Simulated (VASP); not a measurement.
Ni3Ge:

```
CELL_PARAMETERS angstrom
3.53033 0.00000 0.00000
0.00000 3.53033 0.00000
0.00000 0.00000 3.53033
ATOMIC_POSITIONS crystal
Ni 0.45895 0.95678 0.43042
Ni 0.98829 0.46603 0.49875
Ni 0.51585 0.48888 0.00292
Ge 0.00675 0.99738 0.98507
```

```yaml
Program: VASP 6.6.1
Task: relaxation of cell and atoms
Functional: PBEsol
Potentials_or_basis: VASP PAW PBE potentials, release 64 (Ni, Ge_d)
Cutoff: 600 eV
k_mesh: 6 × 6 × 6
Occupations: gaussian, width 0.1 eV
Spin: no spin polarisation
```

At the start: pressure 4.9 GPa; volume 11.00 Å³/atom.

Task: How do energy, volume and symmetry change on relaxing?

Result: Over 15 steps the energy falls by 103.8 meV/atom and the volume is 10.96 Å³/atom (-0.4 %); space group P1 (No. 1, to 0.1 Å) before, Pm-3m (No. 221, to 0.1 Å).

The path:
| step | energy change (eV) | largest force (eV/Å) | pressure (GPa) | volume (Å³) |
| --- | --- | --- | --- | --- |
| 1 | 0.0000 | 2.7065 | 4.95 | 44.00 |
| 2 | -0.2556 | 0.6359 | -8.76 | 46.19 |
| 3 | -0.2588 | 0.7122 | -7.63 | 45.93 |
| 4 | -0.3693 | 0.6952 | 3.54 | 43.26 |
| 5 | -0.3709 | 0.6820 | 2.19 | 43.52 |
| 6 | -0.4101 | 0.1844 | 0.81 | 43.68 |
| 7 | -0.4127 | 0.1033 | 0.54 | 43.74 |
| 8 | -0.4144 | 0.0395 | -0.71 | 43.98 |
| 9 | -0.4144 | 0.0434 | -0.61 | 43.95 |
| 10 | -0.4148 | 0.0370 | 0.31 | 43.77 |
| 11 | -0.4149 | 0.0277 | 0.05 | 43.83 |
| 12 | -0.4150 | 0.0143 | -0.02 | 43.83 |
| 13 | -0.4150 | 0.0068 | -0.03 | 43.84 |
| 14 | -0.4150 | 0.0067 | 0.00 | 43.84 |
| 15 | -0.4150 | 0.0023 | -0.01 | 43.84 |

Final structure:
```
Ni Ge
1.0
     3.52631    0.00002    0.00017
     0.00002    3.52584    0.00008
    -0.00017   -0.00005    3.52578
Ni Ge
3 1
Direct
  0.49245 0.97721 0.47928
  0.99247 0.47725 0.47932
  0.49248 0.47727 0.97935
  0.99245 0.97734 0.97920
```

Caveat: the PAW data sets were made with another functional, which shifts forces and pressure a little.

Time and hardware: the PBEsol cell relaxation behind this (4 atoms in its input) took 13 min (wall time) on one MPI rank of Intel Xeon 6975P-C (Granite Rapids). Launch command: `mpirun -np 1 vasp_std > vasp.out`. The host was shared with other jobs.
